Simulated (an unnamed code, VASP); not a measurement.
**One calculation of BiO4, two programs**

INCAR

```
SYSTEM = BiO4
ALGO = Normal
EDIFF = 1E-7
EDIFFG = -0.01
ENCUT = 600
GGA = PE
GGA_COMPAT = .FALSE.
IBRION = 2
ISIF = 3
ISMEAR = 0
LASPH = .TRUE.
LCHARG = .FALSE.
LREAL = .FALSE.
LWAVE = .FALSE.
NELM = 120
NELMIN = 4
NSW = 100
PREC = Accurate
SIGMA = 0.1
```

The input KPOINTS:

```
k-points
0
G
  8 8 8
  0 0 0
```

POSCAR

```
BiO4
1.0
    2.9063353735     -3.0498582992      0.0000000000
    2.9063353735      3.0498582992      0.0000000000
    0.0000000000      0.0000000000      3.9609667152
Bi O
1 4
Direct
    0.5000000000      0.5000000000      0.0000000000
    0.5000000000      0.0000000000      0.3258055035
    0.0000000000      0.5000000000      0.6741944965
    0.5000000000      0.0000000000      0.6741944965
    0.0000000000      0.5000000000      0.3258055035
```

Input for the unnamed code:

```yaml
crystal:
  lattice:
    - [2.9063353735, -3.0498582992, 0.0]
    - [2.9063353735, 3.0498582992, 0.0]
    - [0.0, 0.0, 3.9609667152]
  atoms:
    - { symbol: Bi, position: [0.5, 0.5, 0.0] }
    - { symbol: O, position: [0.5, 0.0, 0.3258055035] }
    - { symbol: O, position: [0.0, 0.5, 0.6741944965] }
    - { symbol: O, position: [0.5, 0.0, 0.6741944965] }
    - { symbol: O, position: [0.0, 0.5, 0.3258055035] }
basis:
  ecutwfc: 420
kpoints:
  mp_grid: { grid: [8, 8, 8] }
hamiltonian:
  xc: pbe
scf:
  occupations: { method: gaussian, width: 0.1 }
output:
  forces: true
  stress: true
  eigenvalues: true
relax:
  adjacent_minimum: "off"
  f_tol: 0.01
  max_steps: 80
  cell: { stress_tol: 0.05 }
```

Alike in both runs: task relaxation of cell and atoms; functional PBE; k mesh 8 × 8 × 8; occupations gaussian, width 0.1 eV; no spin polarisation.

|  | VASP | unnamed code |
| --- | --- | --- |
| version | VASP 6.6.1 | unnamed code |
| potentials or method | VASP PAW PBE potentials, release 64 (Bi_d, O) | scalar-relativistic, plane waves, PAW |
| plane-wave cutoff (eV) | 600 | 420 |
| valence electrons in the cell | 39 | 39 |

The unnamed code gave:

| Property | Result |
| --- | --- |
| gap on the k mesh at the Fermi level, each at its own relaxed structure (eV) | none |
| relaxed volume (Å³/atom) | 14.05 |
| relaxed length of the cell vector where the two differ most in proportion (Å) | 3.957 |

**Question.** What did VASP give for the same quantities?

**Answer.** gap on the k mesh at the Fermi level, each at its own relaxed structure (eV): none; relaxed volume (Å³/atom): 14.02; relaxed length of the cell vector where the two differ most in proportion (Å): 3.954.

A gap of «none» marks a metal or a gap that the smearing closes.

Spin-orbit coupling is off throughout.

Cost of the runs:

- unnamed code: 50 s of wall time on 1 thread of an Intel Xeon 6975P-C (Granite Rapids), started by `dft run input.yaml --threads 1 --pin off --max-ram 2560MiB --backend cpu --events-out ev --progress --plain --runs-dir out`.

Each time is that of a single run on a host shared with other jobs, which can slow it. The unnamed code's time covers its whole relaxation, of 12 steps. The unnamed code was a development build. These times show the scale of the cost.
